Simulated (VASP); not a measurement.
# Al2O3 (R-3c) in VASP: further runs, part 2 of 2

VASP 6.6.1. The steps go on from the part before.

## (3) Single point, PBE (8.16 Å³/atom)

This run uses another cell than the first one, of 8.16 Å³/atom.

Input file INCAR:

```
SYSTEM = Al2O3
PREC = Accurate
ENCUT = 520
EDIFF = 1E-6
ISMEAR = -1
SIGMA = 0.02
LREAL = .FALSE.
LASPH = .TRUE.
NELM = 60
ALGO = Normal
ISIF = 2
LWAVE = .FALSE.
LCHARG = .FALSE.
GGA = PE
NBANDS = 35
```

Input file KPOINTS:

```
Automatic mesh
0
G
  8 8 8
  0 0 0
```

Input file POSCAR:

```
Al2O3
1.0
    2.3480805160      1.3556649180      4.2733207511
   -2.3480805160      1.3556649180      4.2733207511
    0.0000000000     -2.7113298360      4.2733207511
Al O
4 6
Direct
    0.3519747528      0.3519747528      0.3519747528
    0.1480252472      0.1480252472      0.1480252472
    0.6480252472      0.6480252472      0.6480252472
    0.8519747528      0.8519747528      0.8519747528
    0.5567974579      0.9432025421      0.2500000000
    0.2500000000      0.5567974579      0.9432025421
    0.9432025421      0.2500000000      0.5567974579
    0.4432025421      0.0567974579      0.7500000000
    0.7500000000      0.4432025421      0.0567974579
    0.0567974579      0.7500000000      0.4432025421
```

Potentials or basis: VASP PAW PBE potentials, release 64 (Al, O).

Run with:

```sh
$ cat potpaw_PBE.64/Al/POTCAR potpaw_PBE.64/O/POTCAR > POTCAR
$ mpirun -np 1 vasp_std > vasp.out
```

OUTCAR:

```text
SYSTEM = Al2O3
   PREC = Accurate
   ENCUT = 520
   EDIFF = 1E-6
   ISMEAR = -1
   LREAL = .FALSE.
   LASPH = .TRUE.
   NELM = 60
   ISIF = 2
   GGA = PE

 ion  position               nearest neighbor table
   1  0.352  0.352  0.352-  10 1.83   8 1.83   9 1.83   5 1.95   7 1.95   6 1.95   2 2.61   3 2.75
                             3 2.75   3 2.75   2 3.18   2 3.18   2 3.18
   2  0.148  0.148  0.148-   9 1.83   8 1.83  10 1.83   5 1.95   6 1.95   7 1.95   1 2.61   4 2.75
                             4 2.75   4 2.75   1 3.18   1 3.18   1 3.18
   3  0.648  0.648  0.648-   7 1.83   5 1.83   6 1.83   8 1.95  10 1.95   9 1.95   4 2.61   1 2.75
                             1 2.75   1 2.75   4 3.18   4 3.18   4 3.18
   4  0.852  0.852  0.852-   6 1.83   5 1.83   7 1.83   8 1.95   9 1.95  10 1.95   3 2.61   2 2.75
                             2 2.75   2 2.75   3 3.18   3 3.18   3 3.18
   5  0.557  0.943  0.250-   3 1.83   4 1.83   1 1.95   2 1.95
   6  0.250  0.557  0.943-   4 1.83   3 1.83   2 1.95   1 1.95
   7  0.943  0.250  0.557-   3 1.83   4 1.83   1 1.95   2 1.95
   8  0.443  0.057  0.750-   1 1.83   2 1.83   3 1.95   4 1.95
   9  0.750  0.443  0.057-   2 1.83   1 1.83   4 1.95   3 1.95
  10  0.057  0.750  0.443-   1 1.83   2 1.83   3 1.95   4 1.95

[... 1119 lines left out ...]
     35      20.7741      0.00000

 [... further k-points ...]

------------------------ aborting loop because EDIFF is reached ----------------------------------------

  FORCE on cell =-STRESS in cart. coord.  units (eV):
  Direction    XX          YY          ZZ          XY          YZ          ZX
  --------------------------------------------------------------------------------------
  -------------------------------------------------------------------------------------
  Total        9.7523513      9.7523513      9.1098445      0.0000000      0.0000000      0.0000000
  in kB      191.4422704    191.4422704    178.8296235      0.0000000      0.0000000      0.0000000
  external PRESSURE =     187.2380548 kB  Pullay stress =       0.0000000 kB

 VOLUME and BASIS-vectors are now :
 -----------------------------------------------------------------------------
  energy-cutoff  :      520.00
  volume of cell :       81.62
      direct lattice vectors                 reciprocal lattice vectors
     2.348080516  1.355664918  4.273320751     0.212939887  0.122940901  0.078003350
    -2.348080516  1.355664918  4.273320751    -0.212939887  0.122940901  0.078003350
     0.000000000 -2.711329836  4.273320751     0.000000000 -0.245881802  0.078003350

 POSITION                                       TOTAL-FORCE (eV/Angst)
 -----------------------------------------------------------------------------------
      0.00000      0.00000      4.51230        -0.000000     -0.000000     -0.011108
      0.00000      0.00000      1.89768        -0.000000     -0.000000      0.011108
      0.00000      0.00000      8.30766        -0.000000     -0.000000      0.011108
      0.00000      0.00000     10.92228        -0.000000     -0.000000     -0.011108
     -0.90731      1.35566      7.47831         0.010495     -0.000000      0.000000
     -0.72039     -1.46359      7.47831        -0.005247      0.009089      0.000000
      1.62770      0.10792      7.47831        -0.005247     -0.009089      0.000000
      0.90731     -1.35566      5.34165        -0.010495     -0.000000      0.000000
      0.72039      1.46359      5.34165         0.005247     -0.009089      0.000000
     -1.62770     -0.10792      5.34165         0.005247      0.009089      0.000000
 -----------------------------------------------------------------------------------
    total drift:                                0.000000     -0.000000      0.000000

  FREE ENERGIE OF THE ION-ELECTRON SYSTEM (eV)
  ---------------------------------------------------
  free  energy   TOTEN  =       -74.4756785139 eV

  energy  without entropy=      -74.4756785139  energy(sigma->0) =      -74.47567851
```

OSZICAR:

```text
N       E                     dE             d eps       ncg     rms          rms(c)
DAV:   1     0.226013522241E+03    0.22601E+03   -0.25631E+04  4550   0.132E+03
DAV:   2    -0.705828943132E+02   -0.29660E+03   -0.28673E+03  5800   0.289E+02
DAV:   3    -0.825989932931E+02   -0.12016E+02   -0.11978E+02  5929   0.593E+01
DAV:   4    -0.826882157071E+02   -0.89222E-01   -0.89172E-01  5628   0.589E+00
DAV:   5    -0.826892821686E+02   -0.10665E-02   -0.10663E-02  5787   0.641E-01    0.179E+01
DAV:   6    -0.744175684441E+02    0.82717E+01   -0.27991E+01  5535   0.286E+01    0.612E+00
DAV:   7    -0.744513385751E+02   -0.33770E-01   -0.98683E-01  5524   0.487E+00    0.333E+00
DAV:   8    -0.744715861262E+02   -0.20248E-01   -0.86075E-02  5446   0.222E+00    0.705E-01
DAV:   9    -0.744751316188E+02   -0.35455E-02   -0.24356E-02  5908   0.848E-01    0.326E-01
DAV:  10    -0.744757022991E+02   -0.57068E-03   -0.70282E-04  5065   0.160E-01    0.753E-02
DAV:  11    -0.744756762018E+02    0.26097E-04   -0.33091E-04  5748   0.104E-01    0.234E-02
DAV:  12    -0.744756788302E+02   -0.26284E-05   -0.16506E-05  5249   0.247E-02    0.496E-03
DAV:  13    -0.744756785139E+02    0.31633E-06   -0.21937E-06  4332   0.851E-03
   1 F= -.74475679E+02 E0= -.74475679E+02  d E =-.797113E-11
```

stdout:

```text
POSCAR found type information on POSCAR AlO
 POSCAR found :  2 types and      10 ions
 scaLAPACK will be used
 LDA part: xc-table for (Slater+PW92), standard interpolation
 POSCAR, INCAR and KPOINTS ok, starting setup
 FFT: planning ... GRIDC
 FFT: planning ... GRID_SOFT
 FFT: planning ... GRID
 WAVECAR not read
 entering main loop
```

Wall time 87 s (1 thread of Intel Xeon 6975P-C (Granite Rapids), shared host); peak memory 0.3 GiB.

What came out:

```
Free energy            : -74.4757 eV
Pressure               : 18.7 GPa
Largest force          : 0.011 eV/Å
Band gap on the k mesh : 6.74 eV
```

Forces in eV/Å, atoms in the order of the input:
```
Al   0.000  0.000 -0.011
Al   0.000  0.000  0.011
Al   0.000  0.000  0.011
Al   0.000  0.000 -0.011
O    0.010  0.000  0.000
O   -0.005  0.009  0.000
O   -0.005 -0.009  0.000
O   -0.010  0.000  0.000
O    0.005 -0.009  0.000
O    0.005  0.009  0.000
```

Levels at points of the mesh, in eV from the valence-band top:
| k point | band 20 | band 21 | band 22 | band 23 | band 24 | band 25 | band 26 | band 27 | band 28 | band 29 |
| --- | --- | --- | --- | --- | --- | --- | --- | --- | --- | --- |
| (0.00, 0.00, 0.00) | -0.54 | -0.54 | -0.05 | -0.05 | 0.00 | 6.74 | 9.45 | 11.27 | 11.88 | 11.88 |
| (0.50, 0.00, 0.00) | -1.38 | -0.97 | -0.97 | -0.30 | -0.30 | 9.87 | 9.87 | 10.11 | 10.11 | 12.03 |
| (0.50, 0.50, 0.00) | -1.36 | -1.09 | -0.97 | -0.80 | -0.28 | 9.82 | 10.23 | 10.37 | 10.81 | 11.50 |
| (0.50, 0.50, 0.50) | -2.12 | -0.41 | -0.41 | -0.41 | -0.41 | 9.12 | 9.12 | 11.45 | 11.45 | 13.06 |

Caveat: the cell stands under pressure.

## (4) Single point, PBE (z stretched by -3 %, then relaxed in part)

Input file INCAR:

```
ALGO     = Normal         # electronic algorithm
EDIFF    = 1E-6           # SCF threshold, eV
ENCUT    = 520            # plane-wave cutoff, eV
GGA      = PE             # functional
ISIF     = 2              # what is computed and relaxed
ISMEAR   = -1             # smearing method
LASPH    = T              # aspherical terms in the spheres
LCHARG   = F              # write CHGCAR
LREAL    = F              # projectors in reciprocal space
LWAVE    = F              # write WAVECAR
NBANDS   = 35             # bands
NELM     = 100            # most SCF steps
PREC     = Accurate       # precision mode
SIGMA    = 0.02           # smearing width, eV
```

Input file KPOINTS:

```
k-points
0
Gamma
  8 8 8
```

Input file POSCAR:

```
Al2O3
1.0
    2.3802500000      1.3742379782      4.2019106667
   -2.3802500000      1.3742379782      4.2019106667
    0.0000000000     -2.7484759565      4.2019106667
Al O
4 6
Direct
    0.3530493522      0.3530493522      0.3530493522
    0.1469506478      0.1469506478      0.1469506478
    0.6469506478      0.6469506478      0.6469506478
    0.8530493522      0.8530493522      0.8530493522
    0.5558633608      0.9441366392      0.2500000000
    0.2500000000      0.5558633608      0.9441366392
    0.9441366392      0.2500000000      0.5558633608
    0.4441366392      0.0558633608      0.7500000000
    0.7500000000      0.4441366392      0.0558633608
    0.0558633608      0.7500000000      0.4441366392
```

Run with:

```sh
$ cat potpaw_PBE.64/Al/POTCAR potpaw_PBE.64/O/POTCAR > POTCAR
$ mpirun -np 1 vasp_std > vasp.out
```

Wall time 89 s (1 thread of Intel Xeon 6975P-C (Granite Rapids), shared host); peak memory 0.3 GiB.

The run converged. Its results:

```yaml
Free_energy: -74.5191 eV
Pressure: 15.3 GPa
Largest_force: 0.014 eV/Å
Band_gap_on_the_k_mesh: 6.32 eV
```

Forces in eV/Å, atoms in the order of the input:
```
Al   0.000  0.000  0.014
Al   0.000  0.000 -0.014
Al   0.000  0.000 -0.014
Al   0.000  0.000  0.014
O    0.010  0.000  0.000
O   -0.005  0.009  0.000
O   -0.005 -0.009  0.000
O   -0.010  0.000  0.000
O    0.005 -0.009  0.000
O    0.005  0.009  0.000
```

Stress tensor (GPa, compression positive):
```
11.87  0.00  0.00
 0.00 11.87  0.00
 0.00  0.00 22.22
```

Levels at points of the mesh, in eV from the valence-band top:
| k point | band 20 | band 21 | band 22 | band 23 | band 24 | band 25 | band 26 | band 27 | band 28 | band 29 |
| --- | --- | --- | --- | --- | --- | --- | --- | --- | --- | --- |
| (0.00, 0.00, 0.00) | -0.74 | -0.74 | -0.33 | -0.33 | 0.00 | 6.32 | 8.94 | 11.00 | 11.36 | 11.97 |
| (0.50, 0.00, 0.00) | -1.49 | -1.12 | -1.12 | -0.42 | -0.42 | 9.40 | 9.40 | 9.92 | 9.92 | 11.58 |
| (0.50, 0.50, 0.00) | -1.43 | -1.29 | -1.19 | -0.86 | -0.41 | 9.29 | 9.86 | 10.04 | 10.44 | 11.14 |
| (0.50, 0.50, 0.50) | -2.20 | -0.70 | -0.70 | -0.70 | -0.70 | 8.64 | 8.64 | 11.13 | 11.13 | 12.49 |

Caveat: the cell differs from its parent crystal (z stretched by -3 %, then relaxed in part); the stress differs along the axes, from 12 to 22 GPa. A k mesh can miss the band edges.

## (5) Single point, PBE (8.33 Å³/atom)

This run uses another cell than the first one, of 8.33 Å³/atom.

Input file INCAR:

```
SYSTEM = Al2O3
PREC = Accurate ; ENCUT = 520
EDIFF = 1E-6 ; ISMEAR = -1
SIGMA = 0.02 ; LREAL = .FALSE.
LASPH = .TRUE. ; NELM = 60
ALGO = Normal ; ISIF = 2
LWAVE = .FALSE. ; LCHARG = .FALSE.
GGA = PE ; NBANDS = 35
```

Input file KPOINTS:

```
regular mesh
0
G
  8 8 8
  0 0 0
```

Input file POSCAR:

```
Al2O3
1.0
    2.3642746864      1.3650146266      4.3027928600
   -2.3642746864      1.3650146266      4.3027928600
    0.0000000000     -2.7300292533      4.3027928600
Al O
4 6
Direct
    0.3520190643      0.3520190643      0.3520190643
    0.1479809357      0.1479809357      0.1479809357
    0.6479809357      0.6479809357      0.6479809357
    0.8520190643      0.8520190643      0.8520190643
    0.5566516354      0.9433483646      0.2500000000
    0.2500000000      0.5566516354      0.9433483646
    0.9433483646      0.2500000000      0.5566516354
    0.4433483646      0.0566516354      0.7500000000
    0.7500000000      0.4433483646      0.0566516354
    0.0566516354      0.7500000000      0.4433483646
```

Run with:

```sh
$ cat potpaw_PBE.64/Al/POTCAR potpaw_PBE.64/O/POTCAR > POTCAR
$ mpirun -np 1 vasp_std > vasp.out
```

It took 93 s on 1 thread of Intel Xeon 6975P-C (Granite Rapids), shared host; peak memory 0.31 GiB.

It converged, with:

| Property | Result |
| --- | --- |
| Free energy | -74.6447 eV |
| Pressure | 12.7 GPa |
| Largest force | 0.005 eV/Å |
| Band gap on the k mesh | 6.48 eV |

Forces on the atoms (eV/Å):
```
Al   0.000  0.000 -0.005
Al   0.000  0.000  0.005
Al   0.000  0.000  0.005
Al   0.000  0.000 -0.005
O    0.004  0.000  0.000
O   -0.002  0.003  0.000
O   -0.002 -0.003  0.000
O   -0.004  0.000  0.000
O    0.002 -0.003  0.000
O    0.002  0.003  0.000
```

Stress tensor (GPa, compression positive):
```
12.98  0.00  0.00
 0.00 12.98  0.00
 0.00  0.00 12.09
```

Levels at points of the mesh, in eV from the valence-band top:
```csv
k point,band 22,band 23,band 24,band 25,band 26,band 27
"(0.00, 0.00, 0.00)",-0.05,-0.05,0.00,6.48,9.29,11.00
"(0.50, 0.00, 0.00)",-0.94,-0.29,-0.29,9.68,9.68,9.86
"(0.50, 0.50, 0.00)",-0.94,-0.77,-0.27,9.73,9.97,10.15
"(0.50, 0.50, 0.50)",-0.40,-0.40,-0.40,8.89,8.89,11.27
```

Caveat: the cell stands under pressure.

## (6) Single point, PBE (z stretched by -2 %, then relaxed in part)

Input file INCAR:

```
SYSTEM = Al2O3
ALGO = Normal ; EDIFF = 1E-6
ENCUT = 520 ; GGA = PE
ISIF = 2 ; ISMEAR = -1
LASPH = .True. ; LCHARG = .True.
LELF = .True. ; LREAL = .False.
LVHAR = .True. ; LWAVE = .False.
NBANDS = 35 ; NELM = 60
PREC = Accurate ; SIGMA = 0.02
```

Input file KPOINTS:

```
k-points
0
Gamma
  8 8 8
  0 0 0
```

Input file POSCAR:

```
Al2O3
1.0
    2.3802500000      1.3742379782      4.2452293334
   -2.3802500000      1.3742379782      4.2452293334
    0.0000000000     -2.7484759565      4.2452293334
Al O
4 6
Direct
    0.3526924642      0.3526924642      0.3526924642
    0.1473075358      0.1473075358      0.1473075358
    0.6473075358      0.6473075358      0.6473075358
    0.8526924642      0.8526924642      0.8526924642
    0.5560704807      0.9439295193      0.2500000000
    0.2500000000      0.5560704807      0.9439295193
    0.9439295193      0.2500000000      0.5560704807
    0.4439295193      0.0560704807      0.7500000000
    0.7500000000      0.4439295193      0.0560704807
    0.0560704807      0.7500000000      0.4439295193
```

Potentials or basis: VASP PAW PBE potentials, release 64 (Al, O).

Run with:

```sh
$ cat potpaw_PBE.64/Al/POTCAR potpaw_PBE.64/O/POTCAR > POTCAR
$ mpirun -np 1 vasp_std > vasp.out
```

Run time: 91 s. Hardware: 1 thread of Intel Xeon 6975P-C (Granite Rapids), shared host; peak memory 0.31 GiB.

It converged, with:

```
Free energy            : -74.6243 eV
Pressure               : 12.5 GPa
Largest force          : 0.010 eV/Å
Band gap on the k mesh : 6.30 eV
```

Forces on the atoms (eV/Å):
```
Al   0.000  0.000  0.010
Al   0.000  0.000 -0.010
Al   0.000  0.000 -0.010
Al   0.000  0.000  0.010
O    0.007  0.000  0.000
O   -0.003  0.006  0.000
O   -0.003 -0.006  0.000
O   -0.007  0.000  0.000
O    0.003 -0.006  0.000
O    0.003  0.006  0.000
```

Stress tensor (GPa, compression positive):
```
10.26  0.00  0.00
 0.00 10.26  0.00
 0.00  0.00 16.94
```

Levels at points of the mesh, in eV from the valence-band top:
| k point | band 20 | band 21 | band 22 | band 23 | band 24 | band 25 | band 26 | band 27 | band 28 | band 29 |
| --- | --- | --- | --- | --- | --- | --- | --- | --- | --- | --- |
| (0.00, 0.00, 0.00) | -0.66 | -0.66 | -0.23 | -0.23 | 0.00 | 6.30 | 9.00 | 10.92 | 11.48 | 11.82 |
| (0.50, 0.00, 0.00) | -1.44 | -1.05 | -1.05 | -0.37 | -0.37 | 9.44 | 9.44 | 9.83 | 9.83 | 11.65 |
| (0.50, 0.50, 0.00) | -1.39 | -1.20 | -1.10 | -0.82 | -0.36 | 9.41 | 9.91 | 9.94 | 10.44 | 11.20 |
| (0.50, 0.50, 0.50) | -2.13 | -0.59 | -0.59 | -0.59 | -0.59 | 8.66 | 8.66 | 11.13 | 11.13 | 12.49 |

Caveat: the cell differs from its parent crystal (z stretched by -2 %, then relaxed in part); the stress differs along the axes, from 10 to 17 GPa.

## (7) Summary

```tsv
cell	gap on the mesh (eV)	pressure (GPa)	largest force (eV/Å)
a = 5.025 Å, angles 55.3°, 10 atoms, atomic positions A	7.02	25.4	0.01
a = 5.061 Å, angles 55.3°, 10 atoms, atomic positions B	6.74	18.7	0.01
a = 5.021 Å, angles 56.6°, 10 atoms, atomic positions C	6.32	15.3	0.01
a = 5.096 Å, angles 55.3°, 10 atoms, atomic positions D	6.48	12.7	-
a = 5.057 Å, angles 56.2°, 10 atoms, atomic positions E	6.30	12.5	0.01
```

Alike in all rows: task single point; level PBE; potentials or basis VASP PAW PBE potentials, release 64 (Al, O); no spin polarisation; k mesh 8 × 8 × 8; cutoff (eV) 520; smearing fermi-dirac 0.02 eV.

Caveats: the cell stands under pressure (at least some runs); the stress differs along the axes, from 12 to 22 GPa (at least some runs); the stress differs along the axes, from 10 to 17 GPa (at least some runs).

Absolute energies hang on the potentials; compare differences alone.
